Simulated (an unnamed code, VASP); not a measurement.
One calculation of CaGa2Cu2, two programs

```xyz
5
Lattice="0.0000 4.1569 0.0000 4.1569 0.0000 0.0000 2.0785 2.0785 -5.1447" Properties=species:S:1:pos:R:3 pbc="T T T"
Ga    2.0785    2.0785   -1.1936
Ga    4.1569    4.1569   -3.9511
Ca    0.0000    0.0000    0.0000
Cu    2.0785    4.1569   -2.5724
Cu    4.1569    2.0785   -2.5724
```

Alike in both runs: task single point; functional PBE; k mesh 6 × 6 × 6; non-collinear spin, spin-orbit coupling.

|  | VASP | unnamed code |
| --- | --- | --- |
| version | VASP 6.6.1 | unnamed code |
| potentials or method | VASP PAW PBE potentials, release 64 (Ga_d, Ca_sv, Cu) | PAW plane waves |
| plane-wave cutoff (eV) | 520 | 420 |
| occupations | methfessel-paxton of order 1, width 0.112 eV | cold, width 0.112 eV |
| valence electrons in the cell | 58 | 74 |

VASP gave:

| Item | Value |
| --- | --- |
| pressure (GPa) | 1.2 |
| traceless stress, the component that is largest in VASP (GPa) | 1.46 |
| rms of the force components (eV/Å) | 0.434 |

Q: Estimate the unnamed code's values.

A: Pressure (GPa): 0.9; traceless stress, the component that is largest in VASP (GPa): 1.50; rms of the force components (eV/Å): 0.434.

Atom by atom the forces differ by 0.000 eV/Å (rms over components). VASP's potentials hold 58 valence electrons a cell and the unnamed code's 74, so a difference there can come from the potentials and not from the codes.
